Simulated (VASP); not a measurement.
# NbC7 (P-6m2) in VASP: further runs

The runs below take NbC7 through single point, with PBE.

All numbers are computed with VASP 6.6.1; they aren't measurements. Logs are shortened: lines on timing, memory, paths and dates and some standing lists are left out, and cuts for length are marked.

### Step 1. The cell of the first run

It takes space group P-6m2 (No. 187, hexagonal). The conventional cell has a = 4.448 Å, b = 4.448 Å, c = 4.493 Å, α = 90.00°, β = 90.00°, γ = 120.00°. Nb (site symmetry -6m2) has 12 C at 2.27 to 2.41 Å within 3.0 Å. C (site symmetry mm2) has 2 C at 1.46 Å within 1.9 Å. C (site symmetry mm2) has 2 C at 1.51 Å within 2.0 Å. Within 3.0 Å of C (site symmetry -6m2) lie 12 C at 2.26 to 2.40 Å.

The cell was generated, and may not be a known phase.

### Step 2. Single point, PBE

Contents of INCAR:

```
PREC     = Accurate       # precision mode
ENCUT    = 600            # plane-wave cutoff, eV
EDIFF    = 1E-6           # SCF threshold, eV
ISMEAR   = 0              # smearing method
SIGMA    = 0.2            # smearing width, eV
LREAL    = F              # projectors in reciprocal space
LASPH    = T              # aspherical terms in the spheres
NELM     = 120            # most SCF steps
ALGO     = Normal         # electronic algorithm
ISIF     = 2              # what is computed and relaxed
LWAVE    = F              # write WAVECAR
LCHARG   = F              # write CHGCAR
GGA      = PE             # functional
NBANDS   = 30             # bands
GGA_COMPAT= F
```

Contents of KPOINTS:

```
regular mesh
0
Gamma
  3 3 4
```

Contents of POSCAR:

```
NbC7
1.0
    4.4479020865      0.0000000000      0.0000000000
   -2.2239510433      3.8519962005      0.0000000000
    0.0000000000      0.0000000000      4.4928974732
Nb C
1 7
Direct
    0.6666666667      0.3333333333      0.0000000000
    0.1094890918      0.2189781835      0.0000000000
    0.1094890918      0.8905109082      0.0000000000
    0.7810218165      0.8905109082      0.0000000000
    0.8929608532      0.4464804266      0.5000000000
    0.5535195734      0.4464804266      0.5000000000
    0.5535195734      0.1070391468      0.5000000000
    0.0000000000      0.0000000000      0.5000000000
```

Potentials or basis: VASP PAW PBE potentials, release 64 (Nb_sv, C).

The run is started by

```console
$ cat potpaw_PBE.64/Nb_sv/POTCAR potpaw_PBE.64/C/POTCAR > POTCAR
$ mpirun -np 1 vasp_std > vasp.out
```

OUTCAR:

```text
PREC = Accurate
   ENCUT = 600
   EDIFF = 1E-6
   ISMEAR = 0
   LREAL = F
   LASPH = T
   NELM = 120
   ISIF = 2
   GGA = PE

 ion  position               nearest neighbor table
   1  0.667  0.333  0.000-   2 2.27   3 2.27   2 2.27   3 2.27   4 2.27   4 2.27   5 2.41   5 2.41
                             7 2.41   7 2.41   6 2.41   6 2.41
   2  0.109  0.219  0.000-   4 1.46   3 1.46   1 2.27   1 2.27
   3  0.109  0.891  0.000-   4 1.46   2 1.46   1 2.27   1 2.27
   4  0.781  0.891  0.000-   3 1.46   2 1.46   1 2.27   1 2.27
   5  0.893  0.446  0.500-   6 1.51   7 1.51   1 2.41   1 2.41
   6  0.554  0.446  0.500-   5 1.51   7 1.51   1 2.41   1 2.41
   7  0.554  0.107  0.500-   5 1.51   6 1.51   1 2.41   1 2.41
   8  0.000  0.000  0.500-

  LATTYP: Found a hexagonal cell.
 ALAT       =     4.4479020865
 C/A-ratio  =     1.0101160920

  Lattice vectors:

 A1 = (   4.4479020865,   0.0000000000,   0.0000000000)
 A2 = (  -2.2239510433,   3.8519962005,   0.0000000000)
 A3 = (   0.0000000000,   0.0000000000,   4.4928974732)

Analysis of symmetry for initial positions (statically):
=====================================================================
 Subroutine PRICEL returns:
 Original cell was already a primitive cell.

 Routine SETGRP: Setting up the symmetry group for a
 hexagonal supercell.

 Subroutine GETGRP returns: Found 12 space group operations
 (whereof 12 operations were pure point group operations)
 out of a pool of 24 trial point group operations.

The static configuration has the point symmetry D_3h.

Analysis of symmetry for dynamics (positions and initial velocities):
=====================================================================
 Subroutine PRICEL returns:
 Original cell was already a primitive cell.

 Routine SETGRP: Setting up the symmetry group for a
 hexagonal supercell.

 Subroutine GETGRP returns: Found 12 space group operations
 (whereof 12 operations were pure point group operations)
 out of a pool of 24 trial point group operations.

The dynamic configuration has the point symmetry D_3h.

 Subroutine INISYM returns: Found 12 space group operations
 (whereof 12 operations are pure point group operations),
 and found     1 'primitive' translations

----------------------------------------------------------------------------------------

                                     Primitive cell

  volume of cell :      76.9782

  direct lattice vectors                    reciprocal lattice vectors
     4.447902087  0.000000000  0.000000000     0.224825093  0.129802828  0.000000000
    -2.223951043  3.851996200  0.000000000     0.000000000  0.259605656  0.000000000
     0.000000000  0.000000000  4.492897473     0.000000000  0.000000000  0.222573519

  length of vectors
     4.447902087  4.447902087  4.492897473     0.259605656  0.259605656  0.222573519

  position of ions in fractional coordinates (direct lattice)
     0.666666667  0.333333333  0.000000000
     0.109489092  0.218978183  0.000000000
     0.109489092  0.890510908  0.000000000
     0.781021817  0.890510908  0.000000000
     0.892960853  0.446480427  0.500000000
     0.553519573  0.446480427  0.500000000
     0.553519573  0.107039147  0.500000000
     0.000000000  0.000000000  0.500000000

  ion indices of the primitive-cell ions
   primitive index   ion index
                 1           1
                 2           2
                 3           3
                 4           4
                 5           5
                 6           6
                 7           7
                 8           8

----------------------------------------------------------------------------------------

 KPOINTS: regular mesh

Automatic generation of k-mesh.
 Grid dimensions read from file:
 generate k-points for:    3    3    4

 Generating k-lattice:

  Cartesian coordinates                     Fractional coordinates (reciprocal lattice)
     0.074941698  0.043267609  0.000000000     0.333333333  0.000000000  0.000000000
     0.000000000  0.086535219  0.000000000     0.000000000  0.333333333  0.000000000
     0.000000000  0.000000000  0.055643380     0.000000000  0.000000000  0.250000000

  Length of vectors
     0.086535219  0.086535219  0.055643380

  Shift w.r.t. Gamma in fractional coordinates (k-lattice)
     0.000000000  0.000000000  0.000000000

 Subroutine IBZKPT returns following result:
 ===========================================

 Found      9 irreducible k-points:

 Following reciprocal coordinates:
            Coordinates               Weight
  0.000000  0.000000  0.000000      1.000000
  0.333333  0.000000  0.000000      6.000000
  0.333333  0.333333  0.000000      2.000000
  0.000000  0.000000  0.250000      2.000000
  0.333333  0.000000  0.250000     12.000000
  0.333333  0.333333  0.250000      4.000000
  0.000000  0.000000  0.500000      1.000000
  0.333333  0.000000  0.500000      6.000000
  0.333333  0.333333  0.500000      2.000000
   k-points           NKPTS =      9   k-points in BZ     NKDIM =      9   number of bands    NBANDS=     30
   number of dos      NEDOS =    301   number of ions     NIONS =      8
   total plane-waves  NPLWV =  46656
   dimension x,y,z NGX =    36 NGY =   36 NGZ =   36
   dimension x,y,z NGXF=    72 NGYF=   72 NGZF=   72
   ions per type =               1   7
   NGX,Y,Z   is equivalent  to a cutoff of  13.46, 13.46, 13.32 a.u.
   NGXF,Y,Z  is equivalent  to a cutoff of  26.91, 26.91, 26.64 a.u.
 SYSTEM =  unknown system
   PREC   = accura    normal or accurate (medium, high low for compatibility)
   ISTART =      0    job   : 0-new  1-cont  2-samecut
   ICHARG =      2    charge: 1-file 2-atom 10-const
   ISPIN  =      1    spin polarized calculation?
   LNONCOLLINEAR =      F non collinear calculations
   LSORBIT =      F    spin-orbit coupling
   LASPH  =      T    aspherical Exc in radial PAW
   ENCUT  =  600.0 eV  44.10 Ry    6.64 a.u.   8.88  8.88  8.97*2*pi/ulx,y,z
   NELM   =    120;   NELMIN=  2; NELMDL= -5     # of ELM steps
   EDIFF  = 0.1E-05   stopping-criterion for ELM
   LREAL  =      F    real-space projection
   EDIFFG = 0.1E-04   stopping-criterion for IOM
   NSW    =      0    number of steps for IOM
   IBRION =     -1    ionic relax: 0-MD 1-quasi-New 2-CG
   NFREE  =      0    steps in history (QN), initial steepest desc. (CG)
   ISIF   =      2    stress and relaxation
   ISYM   =      2    0-nonsym 1-usesym 2-fastsym
   POTIM  = 0.5000    time-step for ionic-motion
   TEBEG  =    0.0;   TEEND  =   0.0 temperature during run
   PSTRESS=    0.0 pullay stress
   NELECT =      41.0000    total number of electrons
   NUPDOWN=      -1.0000    fix difference up-down
   EMIN   =  10.00;   EMAX   =-10.00  energy-range for DOS
   EFERMI =   0.00;   METHOD = LEGACY
   ISMEAR =     0;   SIGMA  =   0.20  broadening in eV -4-tet -1-fermi 0-gaus
   EFERMI_NEDOS =   21; number of points for ismear=-14 and -15
   IALGO  =     38    algorithm
   IMIX   =      4    mixing-type and parameters
     AMIX     =   0.40;   BMIX     =  1.00
     AMIX_MAG =   1.60;   BMIX_MAG =  1.00
  volume/ion in A,a.u.               =       9.62        64.93
  Fermi-wavevector in a.u.,A,eV,Ry     =   1.327029  2.507720 23.959924  1.761005
  Thomas-Fermi vector in A             =   2.456371
   LORBIT       =      0    0 simple, 1 ext, 2 COOP (PROOUT), +10 PAW based schemes
   GGA     = PE    functional components
   LHFCALC =     F    Hartree Fock is set to
   AEXX    =    0.0000 exact exchange contribution
   IVDW    =     0    specifies the selected vdW correction
   LEPSILON=     F    determine dielectric tensor
   LRPA    =     F    only Hartree local field effects (RPA)
 non-spin polarized calculation
 Gauss-broadening in eV      SIGMA  =   0.20
  energy-cutoff  :      600.00
  volume of cell :       76.98
 maximum number of plane-waves:      2586
 NGX is ok and might be reduce to    36
   NGX = 17   NGY = 17   NGZ = 17

 number of electron      41.0000001 magnetization

 Free energy of the ion-electron system (eV)
  ---------------------------------------------------
  ext. energy  EPLUGINS =         0.00000000
  ---------------------------------------------------
  free energy    TOTEN  =       -56.06915638 eV

  energy without entropy =      -56.03357645  energy(sigma->0) =      -56.05136641

 E-fermi :   6.1499     XC(G=0): -11.5673

 val. band max:        6.0190517714   @ k =   0.3333   0.0000   0.2500
 cond. band min:       6.2012264768   @ k =   0.0000   0.0000   0.5000
 fundamental gap:      0.1821747054
 Fermi energy:         6.1499308553

 k-point     1 :       0.0000    0.0000    0.0000
  band No.  band energies     occupation
      1     -49.0389      2.00000
      2     -25.2233      2.00000
      3     -25.1400      2.00000
      4     -25.1400      2.00000
      5     -13.0340      2.00000
      6     -11.7127      2.00000
[... 22 lines left out ...]
     29      10.7208      0.00000
     30      12.7959      0.00000

 k-point     2 :       0.3333    0.0000    0.0000
  band No.  band energies     occupation
      1     -49.0386      2.00000
      2     -25.2212      2.00000
      3     -25.1632      2.00000
      4     -25.1440      2.00000
      5     -12.7700      2.00000
      6     -11.7400      2.00000
[... 22 lines left out ...]
     29      10.7941      0.00000
     30      12.4934      0.00000

 k-point     3 :       0.3333    0.3333    0.0000
  band No.  band energies     occupation
      1     -49.0384      2.00000
      2     -25.2202      2.00000
      3     -25.1669      2.00000
      4     -25.1540      2.00000
      5     -12.6130      2.00000
      6     -11.7769      2.00000
[... 22 lines left out ...]
     29      11.6993      0.00000
     30      11.9324      0.00000

 k-point     4 :       0.0000    0.0000    0.2500
  band No.  band energies     occupation
      1     -49.0387      2.00000
      2     -25.2474      2.00000
      3     -25.1393      2.00000
      4     -25.1393      2.00000
      5     -12.8969      2.00000
      6     -11.6206      2.00000
[... 22 lines left out ...]
     29      10.6627      0.00000
     30      11.5407      0.00000

 k-point     5 :       0.3333    0.0000    0.2500
  band No.  band energies     occupation
      1     -49.0384      2.00000
      2     -25.2450      2.00000
      3     -25.1624      2.00000
      4     -25.1433      2.00000
      5     -12.6821      2.00000
      6     -11.5610      2.00000
[... 22 lines left out ...]
     29      10.7666      0.00000
     30      11.4050      0.00000

 k-point     6 :       0.3333    0.3333    0.2500
  band No.  band energies     occupation
      1     -49.0382      2.00000
      2     -25.2439      2.00000
      3     -25.1660      2.00000
      4     -25.1532      2.00000
      5     -12.5660      2.00000
      6     -11.5356      2.00000
[... 22 lines left out ...]
     29      11.0254      0.00000
     30      11.5505      0.00000

 k-point     7 :       0.0000    0.0000    0.5000
  band No.  band energies     occupation
      1     -49.0384      2.00000
      2     -25.2713      2.00000
      3     -25.1387      2.00000
      4     -25.1387      2.00000
      5     -12.7586      2.00000
      6     -11.5233      2.00000
[... 22 lines left out ...]
     29      10.5428      0.00000
     30      10.5428      0.00000

 k-point     8 :       0.3333    0.0000    0.5000
  band No.  band energies     occupation
      1     -49.0381      2.00000
      2     -25.2686      2.00000
      3     -25.1616      2.00000
      4     -25.1427      2.00000
      5     -12.5981      2.00000
      6     -11.3625      2.00000
[... 22 lines left out ...]
     29      10.7675      0.00000
     30      11.0949      0.00000

 k-point     9 :       0.3333    0.3333    0.5000
  band No.  band energies     occupation
      1     -49.0380      2.00000
      2     -25.2673      2.00000
      3     -25.1652      2.00000
      4     -25.1525      2.00000
      5     -12.5170      2.00000
      6     -11.2750      2.00000
[... 22 lines left out ...]
     29      10.9074      0.00000
     30      11.4579      0.00000

------------------------ aborting loop because EDIFF is reached ----------------------------------------

  FORCE on cell =-STRESS in cart. coord.  units (eV):
  Direction    XX          YY          ZZ          XY          YZ          ZX
  --------------------------------------------------------------------------------------
  -------------------------------------------------------------------------------------
  Total        0.1914128      0.1914128      0.0202125     -0.0000000     -0.0000000      0.0000000
  in kB        3.9839508      3.9839508      0.4206912     -0.0000000     -0.0000000      0.0000000
  external PRESSURE =       2.7961976 kB  Pullay stress =       0.0000000 kB

 VOLUME and BASIS-vectors are now :
 -----------------------------------------------------------------------------
  energy-cutoff  :      600.00
  volume of cell :       76.98
      direct lattice vectors                 reciprocal lattice vectors
     4.447902087  0.000000000  0.000000000     0.224825093  0.129802828  0.000000000
    -2.223951043  3.851996200  0.000000000     0.000000000  0.259605656  0.000000000
     0.000000000  0.000000000  4.492897473     0.000000000  0.000000000  0.222573519

 POSITION                                       TOTAL-FORCE (eV/Angst)
 -----------------------------------------------------------------------------------
      2.22395      1.28400      0.00000         0.000000     -0.000000     -0.000000
      0.00000      0.84350      0.00000        -0.000000      0.095708      0.000000
     -1.49346      3.43024      0.00000         0.082885     -0.047854     -0.000000
      1.49346      3.43024      0.00000        -0.082885     -0.047854     -0.000000
      2.97885      1.71984      2.24645         0.047886      0.027647     -0.000000
      1.46905      1.71984      2.24645        -0.047886      0.027647     -0.000000
      2.22395      0.41231      2.24645         0.000000     -0.055294      0.000000
      0.00000      0.00000      2.24645        -0.000000     -0.000000     -0.000000
 -----------------------------------------------------------------------------------
    total drift:                               -0.000001      0.000000      0.000000

  FREE ENERGIE OF THE ION-ELECTRON SYSTEM (eV)
  ---------------------------------------------------
  free  energy   TOTEN  =       -56.0691563776 eV

  energy  without entropy=      -56.0335764470  energy(sigma->0) =      -56.05136641
```

Run time: 37 s. Hardware: 1 thread of Intel Xeon 8481C, shared host; peak memory 0.21 GiB.

Results:

```yaml
Free_energy: -56.0692 eV
Pressure: 0.3 GPa
Largest_force: 0.096 eV/Å
Band_gap_on_the_k_mesh: zero (an odd number of electrons rules out a gap without spin polarisation)
```

Forces on the atoms (eV/Å):
```
Nb   0.000  0.000  0.000
C    0.000  0.096  0.000
C    0.083 -0.048  0.000
C   -0.083 -0.048  0.000
C    0.048  0.028  0.000
C   -0.048  0.028  0.000
C    0.000 -0.055  0.000
C    0.000  0.000  0.000
```

Caveat: the k points lie up to 0.54 Å⁻¹ apart, too coarse for converged energies and pressures of a metal; an odd number of electrons without spin polarisation forces a metal; a magnetic or distorted state may lie lower.

[end of part 1 of 2]

The gap in the log of VASP goes by the Fermi energy; the results here count the filled bands.